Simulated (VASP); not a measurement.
Wanted: the native input for a VASP 6.6.1 run.

* Task: single point
* Functional: PBE
* Potentials or basis: VASP PAW PBE potentials, release 64 (Rb_sv, W_sv)
* Cutoff: 520 eV
* k mesh: 4 × 4 × 4
* Occupations: gaussian, width 0.1 eV
* Spin: no spin polarisation
* Dipole correction: no
* Further INCAR settings: ALGO = Normal; EDIFF = 1e-06; NBANDS = 28

The structure of Rb3W lies in POSCAR:

```
Rb3W
1.0
    5.7015832940      0.0000000000      0.0000000000
    0.0000000000      5.7015832940      0.0000000000
    0.0000000000      0.0000000000      5.7015832940
Rb W
3 1
Direct
    0.0000000000      0.5000000000      0.5000000000
    0.5000000000      0.0000000000      0.5000000000
    0.5000000000      0.5000000000      0.0000000000
    0.0000000000      0.0000000000      0.0000000000
```

The input as run:

INCAR

```
  PREC = Accurate
  ENCUT = 520
  EDIFF = 1E-6
  ISMEAR = 0
  SIGMA = 0.1
  LREAL = False
  LASPH = True
  NELM = 60
  ALGO = Normal
  ISIF = 2
  LWAVE = False
  LCHARG = True
  GGA = PE
  LELF = True
  LVHAR = True
  NBANDS = 28
```

KPOINTS

```
Automatic mesh
0
Gamma
  4 4 4
```

Potentials or basis: VASP PAW PBE potentials, release 64 (Rb_sv, W_sv).

Launch:

```sh
$ cat potpaw_PBE.64/Rb_sv/POTCAR potpaw_PBE.64/W_sv/POTCAR > POTCAR
$ mpirun -np 1 vasp_std > vasp.out
```

Results of the run:

```
Pressure               : 0.1 GPa
Band gap on the k mesh : zero (an odd number of electrons rules out a gap without spin polarisation)
```

Caveat: spin-orbit coupling is left out, which moves the levels of the heavy elements.

It took 48 s on 1 thread of Intel(R) Xeon(R) Platinum 8488C (Sapphire Rapids), on a shared host, peak memory 0.27 GiB.
